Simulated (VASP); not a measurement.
# Be (P-1) in VASP: notebook

Runs on Be. Level: LDA. Tasks: single point.

All numbers are computed with VASP 6.6.1; they aren't measurements. Logs are shortened: lines on timing, memory, paths and dates and some standing lists are left out, and cuts for length are marked.

**1. The cell of the first run**

The typed cell holds 2 atoms: a = 2.285 Å, b = 2.285 Å, c = 3.584 Å, α = 90.00°, β = 90.00°, γ = 120.00°.

**2. Single point, LDA**

INCAR reads:

```
SYSTEM = Be
PREC = Accurate
ENCUT = 600
EDIFF = 1E-6
ISMEAR = -1
SIGMA = 0.05
LREAL = .FALSE.
LASPH = .TRUE.
NELM = 120
ALGO = Normal
ISIF = 2
LWAVE = .FALSE.
LCHARG = .TRUE.
LELF = .TRUE.
LVHAR = .TRUE.
NBANDS = 9
GGA_COMPAT = .FALSE.
```

KPOINTS reads:

```
Automatic mesh
0
G
  9 9 5
  0 0 0
```

POSCAR reads:

```
Be
1.0
    2.2853000000      0.0000000000      0.0000000000
   -1.1426500000      1.9791278600      0.0000000000
    0.0000000000      0.0000000000      3.5842000000
Be
2
Direct
    0.3659861326      0.6861136511      0.2452124577
    0.6345347306      0.3195143407      0.7497436536
```

Potentials or basis: VASP PAW LDA potentials, release 64 (Be).

Launch:

```console
> cat potpaw_LDA.64/Be/POTCAR > POTCAR
> mpirun -np 1 vasp_std > vasp.out
```

OUTCAR:

```text
SYSTEM = Be
   PREC = Accurate
   ENCUT = 600
   EDIFF = 1E-6
   ISMEAR = -1
   LREAL = .FALSE.
   LASPH = .TRUE.
   NELM = 120
   ISIF = 2

 ion  position               nearest neighbor table
   1  0.366  0.686  0.245-   2 2.18   2 2.18   2 2.20   2 2.21   2 2.29   2 2.32
   2  0.635  0.320  0.750-   1 2.18   1 2.18   1 2.20   1 2.21   1 2.29   1 2.32

  LATTYP: Found a hexagonal cell.
 ALAT       =     2.2853000000
 C/A-ratio  =     1.5683717674

  Lattice vectors:

 A1 = (   2.2853000000,   0.0000000000,   0.0000000000)
 A2 = (  -1.1426500000,   1.9791278600,   0.0000000000)
 A3 = (   0.0000000000,   0.0000000000,   3.5842000000)

Analysis of symmetry for initial positions (statically):
=====================================================================
 Subroutine PRICEL returns:
 Original cell was already a primitive cell.

 Routine SETGRP: Setting up the symmetry group for a
 hexagonal supercell.

 Subroutine GETGRP returns: Found  2 space group operations
 (whereof  1 operations were pure point group operations)
 out of a pool of 24 trial point group operations.

The static configuration has the point symmetry C_1 .
 The point group associated with its full space group is S_2 .

Analysis of symmetry for dynamics (positions and initial velocities):
=====================================================================
 Subroutine PRICEL returns:
 Original cell was already a primitive cell.

 Routine SETGRP: Setting up the symmetry group for a
 hexagonal supercell.

 Subroutine GETGRP returns: Found  2 space group operations
 (whereof  1 operations were pure point group operations)
 out of a pool of 24 trial point group operations.

The dynamic configuration has the point symmetry C_1 .
 The point group associated with its full space group is S_2 .

 Subroutine INISYM returns: Found  2 space group operations
 (whereof  1 operations are pure point group operations),
 and found     1 'primitive' translations

----------------------------------------------------------------------------------------

                                     Primitive cell

  volume of cell :      16.2110

  direct lattice vectors                    reciprocal lattice vectors
     2.285300000  0.000000000  0.000000000     0.437579311  0.252636533  0.000000000
    -1.142650000  1.979127860  0.000000000     0.000000000  0.505273065  0.000000000
     0.000000000  0.000000000  3.584200000     0.000000000  0.000000000  0.279002288

  length of vectors
     2.285300000  2.285300004  3.584200000     0.505273066  0.505273065  0.279002288

  position of ions in fractional coordinates (direct lattice)
     0.365986133  0.686113651  0.245212458
     0.634534731  0.319514341  0.749743654

  ion indices of the primitive-cell ions
   primitive index   ion index
                 1           1
                 2           2

----------------------------------------------------------------------------------------

 KPOINTS: Automatic mesh

Automatic generation of k-mesh.
 Grid dimensions read from file:
 generate k-points for:    9    9    5

 Generating k-lattice:

  Cartesian coordinates                     Fractional coordinates (reciprocal lattice)
     0.048619923  0.028070726  0.000000000     0.111111111  0.000000000  0.000000000
     0.000000000  0.056141452  0.000000000     0.000000000  0.111111111  0.000000000
     0.000000000  0.000000000  0.055800458     0.000000000  0.000000000  0.200000000

  Length of vectors
     0.056141452  0.056141452  0.055800458

  Shift w.r.t. Gamma in fractional coordinates (k-lattice)
     0.000000000  0.000000000  0.000000000

 Subroutine IBZKPT returns following result:
 ===========================================

 Found    203 irreducible k-points:

 Following reciprocal coordinates:
            Coordinates               Weight
  0.000000  0.000000  0.000000      1.000000
  0.111111 -0.000000  0.000000      2.000000
  0.000000  0.111111  0.000000      2.000000
 -0.111111  0.111111  0.000000      2.000000
  0.222222 -0.000000  0.000000      2.000000
  0.000000  0.222222  0.000000      2.000000
[... 16 lines left out ...]
  0.333333  0.111111  0.000000      2.000000
 -0.111111  0.444444  0.000000      2.000000
 [... further k-points ...]
   k-points           NKPTS =    203   k-points in BZ     NKDIM =    203   number of bands    NBANDS=      9
   number of dos      NEDOS =    301   number of ions     NIONS =      2
   total plane-waves  NPLWV =   9720
   dimension x,y,z NGX =    18 NGY =   18 NGZ =   30
   dimension x,y,z NGXF=    36 NGYF=   36 NGZF=   60
   ions per type =               2
   NGX,Y,Z   is equivalent  to a cutoff of  13.09, 13.09, 13.91 a.u.
   NGXF,Y,Z  is equivalent  to a cutoff of  26.19, 26.19, 27.83 a.u.
 SYSTEM =  Be
   PREC   = accura    normal or accurate (medium, high low for compatibility)
   ISTART =      0    job   : 0-new  1-cont  2-samecut
   ICHARG =      2    charge: 1-file 2-atom 10-const
   ISPIN  =      1    spin polarized calculation?
   LNONCOLLINEAR =      F non collinear calculations
   LSORBIT =      F    spin-orbit coupling
   LASPH  =      T    aspherical Exc in radial PAW
   ENCUT  =  600.0 eV  44.10 Ry    6.64 a.u.   4.56  4.56  7.16*2*pi/ulx,y,z
   NELM   =    120;   NELMIN=  2; NELMDL= -5     # of ELM steps
   EDIFF  = 0.1E-05   stopping-criterion for ELM
   LREAL  =      F    real-space projection
   EDIFFG = 0.1E-04   stopping-criterion for IOM
   NSW    =      0    number of steps for IOM
   IBRION =     -1    ionic relax: 0-MD 1-quasi-New 2-CG
   NFREE  =      0    steps in history (QN), initial steepest desc. (CG)
   ISIF   =      2    stress and relaxation
   ISYM   =      2    0-nonsym 1-usesym 2-fastsym
   POTIM  = 0.5000    time-step for ionic-motion
   TEBEG  =    0.0;   TEEND  =   0.0 temperature during run
   PSTRESS=    0.0 pullay stress
   NELECT =       4.0000    total number of electrons
   NUPDOWN=      -1.0000    fix difference up-down
   EMIN   =  10.00;   EMAX   =-10.00  energy-range for DOS
   EFERMI =   0.00;   METHOD = LEGACY
   ISMEAR =    -1;   SIGMA  =   0.05  broadening in eV -4-tet -1-fermi 0-gaus
   EFERMI_NEDOS =   21; number of points for ismear=-14 and -15
   IALGO  =     38    algorithm
   IMIX   =      4    mixing-type and parameters
     AMIX     =   0.40;   BMIX     =  1.00
     AMIX_MAG =   1.60;   BMIX_MAG =  1.00
  volume/ion in A,a.u.               =       8.11        54.70
  Fermi-wavevector in a.u.,A,eV,Ry     =   1.026814  1.940397 14.345258  1.054347
  Thomas-Fermi vector in A             =   2.160726
   LORBIT       =      0    0 simple, 1 ext, 2 COOP (PROOUT), +10 PAW based schemes
   GGA     = CA    functional components
   LHFCALC =     F    Hartree Fock is set to
   AEXX    =    0.0000 exact exchange contribution
   IVDW    =     0    specifies the selected vdW correction
   LEPSILON=     F    determine dielectric tensor
   LRPA    =     F    only Hartree local field effects (RPA)
 non-spin polarized calculation
  energy-cutoff  :      600.00
  volume of cell :       16.21
 maximum number of plane-waves:       554
   NGX =  9   NGY =  9   NGZ = 15

 number of electron       4.0000000 magnetization

 Free energy of the ion-electron system (eV)
  ---------------------------------------------------
  ext. energy  EPLUGINS =         0.00000000
  ---------------------------------------------------
  free energy    TOTEN  =        -8.37733294 eV

  energy without entropy =       -8.37604990  energy(sigma->0) =       -8.37669142

 E-fermi :   6.3634     XC(G=0): -10.5394

 val. band max:        6.3118269433   @ k =   0.0000   0.3333   0.0000
 cond. band min:       6.4079445525   @ k =   0.3333   0.1111   0.0000
 fundamental gap:      0.0961176092
 Fermi energy:         6.3633912927

 k-point     1 :       0.0000    0.0000    0.0000
  band No.  band energies     occupation
      1      -4.4947      2.00000
      2       2.2540      2.00000
      3       7.7813      0.00000
      4      21.5368      0.00000
      5      22.4091      0.00000
      6      24.0645      0.00000
      7      25.3695      0.00000
      8      26.8264      0.00000
      9      33.2281      0.00000

 k-point     2 :       0.1111   -0.0000    0.0000
  band No.  band energies     occupation
      1      -4.1489      2.00000
      2       2.7047      2.00000
      3       7.8859      0.00000
      4      19.5800      0.00000
      5      20.1696      0.00000
      6      24.4776      0.00000
      7      25.5701      0.00000
      8      26.2471      0.00000
      9      29.8995      0.00000

 k-point     3 :       0.0000    0.1111    0.0000
  band No.  band energies     occupation
      1      -4.1497      2.00000
      2       2.7095      2.00000
      3       7.8606      0.00000
      4      19.4990      0.00000
      5      20.5243      0.00000
      6      24.2616      0.00000
      7      25.5312      0.00000
      8      26.0294      0.00000
      9      29.6188      0.00000

 k-point     4 :      -0.1111    0.1111    0.0000
  band No.  band energies     occupation
      1      -4.1497      2.00000
      2       2.7094      2.00000
      3       7.8610      0.00000
      4      19.4983      0.00000
      5      20.5244      0.00000
      6      24.2493      0.00000
      7      25.5395      0.00000
      8      26.0326      0.00000
      9      29.6311      0.00000
[... 205 lines left out ...]
 k-point    22 :       0.3333   -0.1111    0.0000
  band No.  band energies     occupation
      1      -2.0719      2.00000
      2       5.3764      2.00000
      3       8.0938      0.00000
      4      12.9323      0.00000
      5      15.6411      0.00000
      6      21.2472      0.00000
      7      22.3458      0.00000
      8      23.3407      0.00000
      9      26.8548      0.00000

 k-point    23 :       0.3333    0.1111    0.0000
  band No.  band energies     occupation
      1      -0.0406      2.00000
      2       6.4079      0.58178
      3       7.8978      0.00000
      4      11.4347      0.00000
      5      13.9191      0.00000
      6      16.8384      0.00000
      7      20.0886      0.00000
      8      22.5040      0.00000
      9      25.0916      0.00000

 k-point    24 :      -0.1111    0.4444    0.0000
  band No.  band energies     occupation
      1      -0.0144      2.00000
      2       5.9806      1.99905
      3       8.0846      0.00000
      4      11.8015      0.00000
      5      14.6675      0.00000
      6      16.0976      0.00000
      7      19.3547      0.00000
      8      22.4481      0.00000
      9      25.8818      0.00000

 [... further k-points ...]
[... 5 lines left out ...]
  --------------------------------------------------------------------------------------
  -------------------------------------------------------------------------------------
  Total       -0.9097337     -0.6044622     -0.8311914     -0.2594756     -0.0115314     -0.0188705
  in kB      -89.9115634    -59.7407186    -82.1490042    -25.6447078     -1.1396772     -1.8650253
  external PRESSURE =     -77.2670954 kB  Pullay stress =       0.0000000 kB

 VOLUME and BASIS-vectors are now :
 -----------------------------------------------------------------------------
  energy-cutoff  :      600.00
  volume of cell :       16.21
      direct lattice vectors                 reciprocal lattice vectors
     2.285300000  0.000000000  0.000000000     0.437579311  0.252636533  0.000000000
    -1.142650000  1.979127860  0.000000000     0.000000000  0.505273065  0.000000000
     0.000000000  0.000000000  3.584200000     0.000000000  0.000000000  0.279002288

 POSITION                                       TOTAL-FORCE (eV/Angst)
 -----------------------------------------------------------------------------------
      0.05240      1.35791      0.87889        -0.307922     -0.188084      0.114434
      1.08501      0.63236      2.68723         0.307922      0.188084     -0.114434
 -----------------------------------------------------------------------------------
    total drift:                               -0.000000      0.000000     -0.000000

  FREE ENERGIE OF THE ION-ELECTRON SYSTEM (eV)
  ---------------------------------------------------
  free  energy   TOTEN  =        -8.3773329364 eV

  energy  without entropy=       -8.3760499000  energy(sigma->0) =       -8.37669142
```

It used 23 s of CPU time on 1 thread of Intel Xeon 8481C (shared host).

What came out:

| Property | Result |
| --- | --- |
| Free energy | -8.3773 eV |
| Pressure | -7.7 GPa |
| Largest force | 0.379 eV/Å |
| Band gap on the k mesh | zero (bands 2 and 3 overlap by 1.94 eV) |

Forces on the atoms (eV/Å):
```
Be  -0.308 -0.188  0.114
Be   0.308  0.188 -0.114
```

Levels at points of the mesh, in eV from the Fermi level:
| k point | band 1 | band 2 | band 3 | band 4 | band 5 |
| --- | --- | --- | --- | --- | --- |
| (0.00, 0.00, 0.00) | -10.86 | -4.11 | 1.42 | 15.17 | 16.05 |

Caveat: the cell stands under tension.

**3. Single point, LDA**

Edit INCAR of step 2 so:

```diff
@@ -12,5 +12,4 @@
 LWAVE = .FALSE.
-LCHARG = .TRUE.
-LELF = .TRUE.
-LVHAR = .TRUE.
+LCHARG = .FALSE.
+GGA = CA
 NBANDS = 9
```

KPOINTS is that of step 2.

POSCAR reads:

```
Be
1.0
    2.2853000000      0.0000000000      0.0000000000
   -1.1426500000      1.9791278600      0.0000000000
    0.0000000000      0.0000000000      3.5842000000
Be
2
Direct
    0.3344562992      0.6719941403      0.2472249725
    0.6660645640      0.3336338515      0.7477311388
```

Potentials or basis: VASP PAW LDA potentials, release 64 (Be).

Launch:

```console
> cat potpaw_LDA.64/Be/POTCAR > POTCAR
> mpirun -np 1 vasp_std > vasp.out
```

OUTCAR:

```text
SYSTEM = Be
   PREC = Accurate
   ENCUT = 600
   EDIFF = 1E-6
   ISMEAR = -1
   LREAL = .FALSE.
   LASPH = .TRUE.
   NELM = 120
   ISIF = 2
   GGA = CA

 ion  position               nearest neighbor table
   1  0.334  0.672  0.247-   2 2.22   2 2.22   2 2.23   2 2.23   2 2.23   2 2.23
   2  0.666  0.334  0.748-   1 2.22   1 2.22   1 2.23   1 2.23   1 2.23   1 2.23

  LATTYP: Found a hexagonal cell.
 ALAT       =     2.2853000000
 C/A-ratio  =     1.5683717674

  Lattice vectors:

 A1 = (   2.2853000000,   0.0000000000,   0.0000000000)
 A2 = (  -1.1426500000,   1.9791278600,   0.0000000000)
 A3 = (   0.0000000000,   0.0000000000,   3.5842000000)

Analysis of symmetry for initial positions (statically):
=====================================================================
 Subroutine PRICEL returns:
 Original cell was already a primitive cell.

 Routine SETGRP: Setting up the symmetry group for a
 hexagonal supercell.

 Subroutine GETGRP returns: Found  2 space group operations
 (whereof  1 operations were pure point group operations)
 out of a pool of 24 trial point group operations.

The static configuration has the point symmetry C_1 .
 The point group associated with its full space group is S_2 .

Analysis of symmetry for dynamics (positions and initial velocities):
=====================================================================
 Subroutine PRICEL returns:
 Original cell was already a primitive cell.

 Routine SETGRP: Setting up the symmetry group for a
 hexagonal supercell.

 Subroutine GETGRP returns: Found  2 space group operations
 (whereof  1 operations were pure point group operations)
 out of a pool of 24 trial point group operations.

The dynamic configuration has the point symmetry C_1 .
 The point group associated with its full space group is S_2 .
[... 112 lines left out ...]
   EMIN   =  10.00;   EMAX   =-10.00  energy-range for DOS
   EFERMI =   0.00;   METHOD = LEGACY
   ISMEAR =    -1;   SIGMA  =   0.05  broadening in eV -4-tet -1-fermi 0-gaus
   EFERMI_NEDOS =   21; number of points for ismear=-14 and -15
   IALGO  =     38    algorithm
   IMIX   =      4    mixing-type and parameters
     AMIX     =   0.40;   BMIX     =  1.00
     AMIX_MAG =   1.60;   BMIX_MAG =  1.00
  volume/ion in A,a.u.               =       8.11        54.70
  Fermi-wavevector in a.u.,A,eV,Ry     =   1.026814  1.940397 14.345258  1.054347
  Thomas-Fermi vector in A             =   2.160726
   LORBIT       =      0    0 simple, 1 ext, 2 COOP (PROOUT), +10 PAW based schemes
   GGA     = CA    functional components
   LHFCALC =     F    Hartree Fock is set to
   AEXX    =    0.0000 exact exchange contribution
   IVDW    =     0    specifies the selected vdW correction
   LEPSILON=     F    determine dielectric tensor
   LRPA    =     F    only Hartree local field effects (RPA)
 non-spin polarized calculation
  energy-cutoff  :      600.00
  volume of cell :       16.21
 maximum number of plane-waves:       554
   NGX =  9   NGY =  9   NGZ = 15

 number of electron       4.0000000 magnetization

 Free energy of the ion-electron system (eV)
  ---------------------------------------------------
  ext. energy  EPLUGINS =         0.00000000
  ---------------------------------------------------
  free energy    TOTEN  =        -8.40314983 eV

  energy without entropy =       -8.40170163  energy(sigma->0) =       -8.40242573

 E-fermi :   6.2733     XC(G=0): -10.5398

 val. band max:        6.1180072782   @ k =  -0.3333   0.4444   0.0000
 cond. band min:       6.2901117275   @ k =  -0.3333   0.3333   0.0000
 fundamental gap:      0.1721044493
 Fermi energy:         6.2732952237

 k-point     1 :       0.0000    0.0000    0.0000
  band No.  band energies     occupation
      1      -4.4950      2.00000
      2       2.2592      2.00000
      3       7.7824      0.00000
      4      21.8868      0.00000
      5      21.9519      0.00000
      6      24.6719      0.00000
      7      24.7730      0.00000
      8      26.7922      0.00000
      9      33.3405      0.00000
[... 265 lines left out ...]
 k-point    24 :      -0.1111    0.4444    0.0000
  band No.  band energies     occupation
      1      -0.0183      2.00000
      2       6.0844      1.95530
      3       8.0282      0.00000
      4      11.8222      0.00000
      5      14.2641      0.00000
      6      16.3465      0.00000
      7      19.6185      0.00000
      8      22.5893      0.00000
      9      25.5948      0.00000

 [... further k-points ...]
[... 5 lines left out ...]
  --------------------------------------------------------------------------------------
  -------------------------------------------------------------------------------------
  Total       -0.7153509     -0.6826623     -1.0215171      0.0031520     -0.0002427      0.0000424
  in kB      -70.7001605    -67.4694535   -100.9594364      0.3115197     -0.0239883      0.0041897
  external PRESSURE =     -79.7096835 kB  Pullay stress =       0.0000000 kB

 VOLUME and BASIS-vectors are now :
 -----------------------------------------------------------------------------
  energy-cutoff  :      600.00
  volume of cell :       16.21
      direct lattice vectors                 reciprocal lattice vectors
     2.285300000  0.000000000  0.000000000     0.437579311  0.252636533  0.000000000
    -1.142650000  1.979127860  0.000000000     0.000000000  0.505273065  0.000000000
     0.000000000  0.000000000  3.584200000     0.000000000  0.000000000  0.279002288

 POSITION                                       TOTAL-FORCE (eV/Angst)
 -----------------------------------------------------------------------------------
     -0.00352      1.32996      0.88610         0.006210     -0.035623      0.011799
      1.14093      0.66030      2.68002        -0.006210      0.035623     -0.011799
 -----------------------------------------------------------------------------------
    total drift:                                0.000000     -0.000000     -0.000000

  FREE ENERGIE OF THE ION-ELECTRON SYSTEM (eV)
  ---------------------------------------------------
  free  energy   TOTEN  =        -8.4031498277 eV

  energy  without entropy=       -8.4017016335  energy(sigma->0) =       -8.40242573
```

stdout:

```text
POSCAR found type information on POSCAR Be
 POSCAR found :  1 types and       2 ions
 scaLAPACK will be used
 LDA part: xc-table for (Slater(with rela. corr.)+CA(PZ))
 , standard interpolation
 POSCAR, INCAR and KPOINTS ok, starting setup
 FFT: planning ... GRIDC
 FFT: planning ... GRID_SOFT
 FFT: planning ... GRID
 WAVECAR not read
 entering main loop
```

It took 17 s on 1 thread of Intel Xeon 8481C, shared host; peak memory 0.14 GiB.

What came out:

| Quantity | Value |
| --- | --- |
| Free energy | -8.4031 eV |
| Pressure | -8.0 GPa |
| Largest force | 0.038 eV/Å |
| Band gap on the k mesh | zero (bands 2 and 3 overlap by 2.08 eV) |

Forces in eV/Å, atoms in the order of the input:
```
Be   0.006 -0.036  0.012
Be  -0.006  0.036 -0.012
```

Caveat: the cell stands under tension.

The gap in the log of VASP goes by the Fermi energy; the results here count the filled bands.